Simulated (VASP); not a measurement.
# CaF2 (a.bA) (Fm-3m) in VASP: single point with PBEsol

Aim: the single point of CaF2 (a.bA) with PBEsol.

All numbers are computed with VASP 6.6.1; they aren't measurements. Logs are shortened: lines on timing, memory, paths and dates and some standing lists are left out, and cuts for length are marked.

### Step 1. The cell of the first run

Symmetry: Fm-3m, No. 225, cubic system. The conventional cell has a = 5.420 Å, b = 5.420 Å, c = 5.420 Å, α = 90.00°, β = 90.00°, γ = 90.00°. Within 3.1 Å of Ca (site symmetry m-3m) lie 8 F at 2.35 Å. F (site symmetry -43m) has 4 Ca at 2.35 Å and 6 F at 2.71 Å within 3.1 Å.

### Step 2. Single point, PBEsol

Contents of INCAR:

```
SYSTEM = CaF2
PREC = Accurate
ENCUT = 600
EDIFF = 1E-6
ISMEAR = 0
SIGMA = 0.1
LREAL = .False.
LASPH = .True.
NELM = 120
ALGO = Normal
ISIF = 2
LWAVE = .False.
LCHARG = .False.
GGA = PS
NBANDS = 19
GGA_COMPAT = .False.
```

Contents of KPOINTS:

```
regular mesh
0
Gamma
  6 6 6
  0 0 0
```

Contents of POSCAR:

```
CaF2
1.0
    0.0000000000      2.7100000000      2.7100000000
    2.7100000000      0.0000000000      2.7100000000
    2.7100000000      2.7100000000      0.0000000000
Ca F
1 2
Direct
    0.0000000000      0.0000000000      0.0000000000
    0.2500000000      0.2500000000      0.2500000000
    0.7500000000      0.7500000000      0.7500000000
```

Potentials or basis: VASP PAW PBE potentials, release 64 (Ca_sv, F).

The run is started by

```
$ cat potpaw_PBE.64/Ca_sv/POTCAR potpaw_PBE.64/F/POTCAR > POTCAR
$ mpirun -np 1 vasp_std > vasp.out
```

OUTCAR:

```text
SYSTEM = CaF2
   PREC = Accurate
   ENCUT = 600
   EDIFF = 1E-6
   ISMEAR = 0
   LREAL = .False.
   LASPH = .True.
   NELM = 120
   ISIF = 2
   GGA = PS

 ion  position               nearest neighbor table
   1  0.000  0.000  0.000-   3 2.35   3 2.35   3 2.35   2 2.35   3 2.35   2 2.35   2 2.35   2 2.35

   2  0.250  0.250  0.250-   1 2.35   1 2.35   1 2.35   1 2.35
   3  0.750  0.750  0.750-   1 2.35   1 2.35   1 2.35   1 2.35

  LATTYP: Found a face centered cubic cell.
 ALAT       =     5.4200000000

  Lattice vectors:

 A1 = (   0.0000000000,   2.7100000000,   2.7100000000)
 A2 = (   2.7100000000,   0.0000000000,   2.7100000000)
 A3 = (   2.7100000000,   2.7100000000,   0.0000000000)

Analysis of symmetry for initial positions (statically):
=====================================================================
 Subroutine PRICEL returns:
 Original cell was already a primitive cell.

 Routine SETGRP: Setting up the symmetry group for a
 face centered cubic supercell.

 Subroutine GETGRP returns: Found 48 space group operations
 (whereof 48 operations were pure point group operations)
 out of a pool of 48 trial point group operations.

The static configuration has the point symmetry O_h .

Analysis of symmetry for dynamics (positions and initial velocities):
=====================================================================
 Subroutine PRICEL returns:
 Original cell was already a primitive cell.

 Routine SETGRP: Setting up the symmetry group for a
 face centered cubic supercell.

 Subroutine GETGRP returns: Found 48 space group operations
 (whereof 48 operations were pure point group operations)
 out of a pool of 48 trial point group operations.

The dynamic configuration has the point symmetry O_h .

 Subroutine INISYM returns: Found 48 space group operations
 (whereof 48 operations are pure point group operations),
 and found     1 'primitive' translations

----------------------------------------------------------------------------------------

                                     Primitive cell

  volume of cell :      39.8050

  direct lattice vectors                    reciprocal lattice vectors
     0.000000000  2.710000000  2.710000000    -0.184501845  0.184501845  0.184501845
     2.710000000  0.000000000  2.710000000     0.184501845 -0.184501845  0.184501845
     2.710000000  2.710000000  0.000000000     0.184501845  0.184501845 -0.184501845

  length of vectors
     3.832518754  3.832518754  3.832518754     0.319566570  0.319566570  0.319566570

  position of ions in fractional coordinates (direct lattice)
     0.000000000  0.000000000  0.000000000
     0.250000000  0.250000000  0.250000000
     0.750000000  0.750000000  0.750000000

  ion indices of the primitive-cell ions
   primitive index   ion index
                 1           1
                 2           2
                 3           3

----------------------------------------------------------------------------------------

 KPOINTS: regular mesh

Automatic generation of k-mesh.
 Grid dimensions read from file:
 generate k-points for:    6    6    6

 Generating k-lattice:

  Cartesian coordinates                     Fractional coordinates (reciprocal lattice)
    -0.030750308  0.030750308  0.030750308     0.166666667  0.000000000  0.000000000
     0.030750308 -0.030750308  0.030750308     0.000000000  0.166666667  0.000000000
     0.030750308  0.030750308 -0.030750308     0.000000000  0.000000000  0.166666667

  Length of vectors
     0.053261095  0.053261095  0.053261095

  Shift w.r.t. Gamma in fractional coordinates (k-lattice)
     0.000000000  0.000000000  0.000000000

 Subroutine IBZKPT returns following result:
 ===========================================

 Found     16 irreducible k-points:

 Following reciprocal coordinates:
            Coordinates               Weight
  0.000000  0.000000  0.000000      1.000000
  0.166667  0.000000  0.000000      8.000000
  0.333333  0.000000  0.000000      8.000000
  0.500000  0.000000  0.000000      4.000000
  0.166667  0.166667  0.000000      6.000000
  0.333333  0.166667  0.000000     24.000000
[... 8 lines left out ...]
 -0.333333  0.333333  0.166667     24.000000
 -0.333333  0.500000  0.166667     12.000000
   k-points           NKPTS =     16   k-points in BZ     NKDIM =     16   number of bands    NBANDS=     19
   number of dos      NEDOS =    301   number of ions     NIONS =      3
   total plane-waves  NPLWV =  32768
   dimension x,y,z NGX =    32 NGY =   32 NGZ =   32
   dimension x,y,z NGXF=    64 NGYF=   64 NGZF=   64
   ions per type =               1   2
   NGX,Y,Z   is equivalent  to a cutoff of  13.88, 13.88, 13.88 a.u.
   NGXF,Y,Z  is equivalent  to a cutoff of  27.76, 27.76, 27.76 a.u.
 SYSTEM =  CaF2
   PREC   = accura    normal or accurate (medium, high low for compatibility)
   ISTART =      0    job   : 0-new  1-cont  2-samecut
   ICHARG =      2    charge: 1-file 2-atom 10-const
   ISPIN  =      1    spin polarized calculation?
   LNONCOLLINEAR =      F non collinear calculations
   LSORBIT =      F    spin-orbit coupling
   LASPH  =      T    aspherical Exc in radial PAW
   ENCUT  =  600.0 eV  44.10 Ry    6.64 a.u.   7.65  7.65  7.65*2*pi/ulx,y,z
   NELM   =    120;   NELMIN=  2; NELMDL= -5     # of ELM steps
   EDIFF  = 0.1E-05   stopping-criterion for ELM
   LREAL  =      F    real-space projection
   EDIFFG = 0.1E-04   stopping-criterion for IOM
   NSW    =      0    number of steps for IOM
   IBRION =     -1    ionic relax: 0-MD 1-quasi-New 2-CG
   NFREE  =      0    steps in history (QN), initial steepest desc. (CG)
   ISIF   =      2    stress and relaxation
   ISYM   =      2    0-nonsym 1-usesym 2-fastsym
   POTIM  = 0.5000    time-step for ionic-motion
   TEBEG  =    0.0;   TEEND  =   0.0 temperature during run
   PSTRESS=    0.0 pullay stress
   NELECT =      24.0000    total number of electrons
   NUPDOWN=      -1.0000    fix difference up-down
   EMIN   =  10.00;   EMAX   =-10.00  energy-range for DOS
   EFERMI =   0.00;   METHOD = LEGACY
   ISMEAR =     0;   SIGMA  =   0.10  broadening in eV -4-tet -1-fermi 0-gaus
   EFERMI_NEDOS =   21; number of points for ismear=-14 and -15
   IALGO  =     38    algorithm
   IMIX   =      4    mixing-type and parameters
     AMIX     =   0.40;   BMIX     =  1.00
     AMIX_MAG =   1.60;   BMIX_MAG =  1.00
  volume/ion in A,a.u.               =      13.27        89.54
  Fermi-wavevector in a.u.,A,eV,Ry     =   1.383033  2.613554 26.024965  1.912781
  Thomas-Fermi vector in A             =   2.507669
   LORBIT       =      0    0 simple, 1 ext, 2 COOP (PROOUT), +10 PAW based schemes
   GGA     = PS    functional components
   LHFCALC =     F    Hartree Fock is set to
   AEXX    =    0.0000 exact exchange contribution
   IVDW    =     0    specifies the selected vdW correction
   LEPSILON=     F    determine dielectric tensor
   LRPA    =     F    only Hartree local field effects (RPA)
 non-spin polarized calculation
 Gauss-broadening in eV      SIGMA  =   0.10
  energy-cutoff  :      600.00
  volume of cell :       39.81
 maximum number of plane-waves:      1363
 NGX is ok and might be reduce to    32
   NGX = 15   NGY = 15   NGZ = 15

 number of electron      23.9999987 magnetization

 Free energy of the ion-electron system (eV)
  ---------------------------------------------------
  ext. energy  EPLUGINS =         0.00000000
  ---------------------------------------------------
  free energy    TOTEN  =       -17.90442364 eV

  energy without entropy =      -17.90442364  energy(sigma->0) =      -17.90442364

 E-fermi :  -0.4827     XC(G=0): -10.0177

 val. band max:       -0.9613269122   @ k =   0.5000   0.5000   0.0000
 cond. band min:       6.2660449600   @ k =   0.0000   0.0000   0.0000
 fundamental gap:      7.2273718722
 Fermi energy:        -0.4826801522

 k-point     1 :       0.0000    0.0000    0.0000
  band No.  band energies     occupation
      1     -36.6613      2.00000
      2     -20.8420      2.00000
      3     -20.0157      2.00000
      4     -17.6859      2.00000
      5     -17.6859      2.00000
      6     -17.6859      2.00000
[... 11 lines left out ...]
     18      10.4472      0.00000
     19      15.9829      0.00000

 k-point     2 :       0.1667    0.0000    0.0000
  band No.  band energies     occupation
      1     -36.6514      2.00000
      2     -20.9103      2.00000
      3     -20.0943      2.00000
      4     -17.6980      2.00000
      5     -17.6980      2.00000
      6     -17.5601      2.00000
[... 11 lines left out ...]
     18      10.3731      0.00000
     19      14.8484      0.00000

 k-point     3 :       0.3333    0.0000    0.0000
  band No.  band energies     occupation
      1     -36.6314      2.00000
      2     -20.9826      2.00000
      3     -20.3215      2.00000
      4     -17.7221      2.00000
      5     -17.7221      2.00000
      6     -17.2937      2.00000
[... 11 lines left out ...]
     18      10.2255      0.00000
     19      13.3134      0.00000

 k-point     4 :       0.5000    0.0000    0.0000
  band No.  band energies     occupation
      1     -36.6214      2.00000
      2     -20.9785      2.00000
      3     -20.4748      2.00000
      4     -17.7341      2.00000
      5     -17.7341      2.00000
      6     -17.1566      2.00000
[... 11 lines left out ...]
     18      10.1526      0.00000
     19      12.8850      0.00000

 k-point     5 :       0.1667    0.1667    0.0000
  band No.  band energies     occupation
      1     -36.6481      2.00000
      2     -20.9433      2.00000
      3     -20.1009      2.00000
      4     -17.7162      2.00000
      5     -17.7162      2.00000
      6     -17.4988      2.00000
[... 11 lines left out ...]
     18      10.3279      0.00000
     19      15.5185      0.00000

 k-point     6 :       0.3333    0.1667    0.0000
  band No.  band energies     occupation
      1     -36.6315      2.00000
      2     -21.0139      2.00000
      3     -20.2766      2.00000
      4     -17.7433      2.00000
      5     -17.6869      2.00000
      6     -17.3217      2.00000
[... 11 lines left out ...]
     18      10.3580      0.00000
     19      14.2953      0.00000

 k-point     7 :       0.5000    0.1667    0.0000
  band No.  band energies     occupation
      1     -36.6182      2.00000
      2     -20.9610      2.00000
      3     -20.5495      2.00000
      4     -17.7523      2.00000
      5     -17.6128      2.00000
      6     -17.2136      2.00000
[... 11 lines left out ...]
     18      10.9811      0.00000
     19      13.2496      0.00000

 k-point     8 :      -0.3333    0.1667    0.0000
  band No.  band energies     occupation
      1     -36.6215      2.00000
      2     -20.9493      2.00000
      3     -20.5198      2.00000
      4     -17.7343      2.00000
      5     -17.5939      2.00000
      6     -17.2805      2.00000
[... 11 lines left out ...]
     18      10.8454      0.00000
     19      13.4997      0.00000

 k-point     9 :      -0.1667    0.1667    0.0000
  band No.  band energies     occupation
      1     -36.6381      2.00000
      2     -20.9673      2.00000
      3     -20.2402      2.00000
      4     -17.7072      2.00000
      5     -17.6617      2.00000
      6     -17.4401      2.00000
[... 11 lines left out ...]
     18      10.3764      0.00000
     19      14.4184      0.00000

 k-point    10 :       0.3333    0.3333    0.0000
  band No.  band energies     occupation
      1     -36.6216      2.00000
      2     -21.1201      2.00000
      3     -20.2652      2.00000
      4     -17.7764      2.00000
      5     -17.7764      2.00000
      6     -17.1406      2.00000
[... 11 lines left out ...]
     18      10.1326      0.00000
     19      15.6070      0.00000

 k-point    11 :       0.5000    0.3333    0.0000
  band No.  band energies     occupation
      1     -36.6116      2.00000
      2     -21.0973      2.00000
      3     -20.4570      2.00000
      4     -17.7883      2.00000
      5     -17.6805      2.00000
      6     -17.0877      2.00000
[... 11 lines left out ...]
     18      11.8259      0.00000
     19      14.4858      0.00000

 k-point    12 :      -0.3333    0.3333    0.0000
  band No.  band energies     occupation
      1     -36.6116      2.00000
      2     -20.8630      2.00000
      3     -20.7527      2.00000
      4     -17.7675      2.00000
      5     -17.4615      2.00000
      6     -17.2656      2.00000
[... 11 lines left out ...]
     18      12.4506      0.00000
     19      14.3974      0.00000

 k-point    13 :       0.5000    0.5000    0.0000
  band No.  band energies     occupation
      1     -36.6083      2.00000
      2     -21.1985      2.00000
      3     -20.3446      2.00000
      4     -17.8063      2.00000
      5     -17.8063      2.00000
      6     -16.9659      2.00000
[... 11 lines left out ...]
     18      12.3961      0.00000
     19      13.9610      0.00000

 k-point    14 :       0.5000    0.3333    0.1667
  band No.  band energies     occupation
      1     -36.6182      2.00000
      2     -21.0069      2.00000
      3     -20.4915      2.00000
      4     -17.7670      2.00000
      5     -17.5782      2.00000
      6     -17.2456      2.00000
[... 11 lines left out ...]
     18      11.1139      0.00000
     19      14.4101      0.00000

 k-point    15 :      -0.3333    0.3333    0.1667
  band No.  band energies     occupation
      1     -36.6116      2.00000
      2     -20.8676      2.00000
      3     -20.7475      2.00000
      4     -17.7836      2.00000
      5     -17.4215      2.00000
      6     -17.2900      2.00000
[... 11 lines left out ...]
     18      12.3597      0.00000
     19      13.7438      0.00000

 k-point    16 :      -0.3333    0.5000    0.1667
  band No.  band energies     occupation
      1     -36.6083      2.00000
      2     -21.0228      2.00000
      3     -20.6066      2.00000
      4     -17.8086      2.00000
      5     -17.5460      2.00000
      6     -17.1365      2.00000
[... 11 lines left out ...]
     18      13.6477      0.00000
     19      13.7269      0.00000

------------------------ aborting loop because EDIFF is reached ----------------------------------------

  FORCE on cell =-STRESS in cart. coord.  units (eV):
  Direction    XX          YY          ZZ          XY          YZ          ZX
  --------------------------------------------------------------------------------------
  -------------------------------------------------------------------------------------
  Total        0.0752681      0.0752681      0.0752681     -0.0000000      0.0000000     -0.0000000
  in kB        3.0295871      3.0295871      3.0295871     -0.0000000      0.0000000     -0.0000000
  external PRESSURE =       3.0295871 kB  Pullay stress =       0.0000000 kB

 VOLUME and BASIS-vectors are now :
 -----------------------------------------------------------------------------
  energy-cutoff  :      600.00
  volume of cell :       39.81
      direct lattice vectors                 reciprocal lattice vectors
     0.000000000  2.710000000  2.710000000    -0.184501845  0.184501845  0.184501845
     2.710000000  0.000000000  2.710000000     0.184501845 -0.184501845  0.184501845
     2.710000000  2.710000000  0.000000000     0.184501845  0.184501845 -0.184501845

 POSITION                                       TOTAL-FORCE (eV/Angst)
 -----------------------------------------------------------------------------------
      0.00000      0.00000      0.00000        -0.000000      0.000000     -0.000000
      1.35500      1.35500      1.35500        -0.000000     -0.000000     -0.000000
      4.06500      4.06500      4.06500         0.000000      0.000000      0.000000
 -----------------------------------------------------------------------------------
    total drift:                                0.000000     -0.000000      0.000000

  FREE ENERGIE OF THE ION-ELECTRON SYSTEM (eV)
  ---------------------------------------------------
  free  energy   TOTEN  =       -17.9044236416 eV

  energy  without entropy=      -17.9044236416  energy(sigma->0) =      -17.90442364
```

Wall time 22 s (1 thread of Intel Xeon 8259CL, shared host); peak memory 0.18 GiB.

Results:

```yaml
Free_energy: -17.9044 eV
Pressure: 0.3 GPa
Band_gap_on_the_k_mesh: 7.23 eV, indirect (least direct gap 7.49 eV)
```

Caveat: the PAW data sets were made with another functional, which shifts forces and pressure a little. A k mesh can miss the band edges.
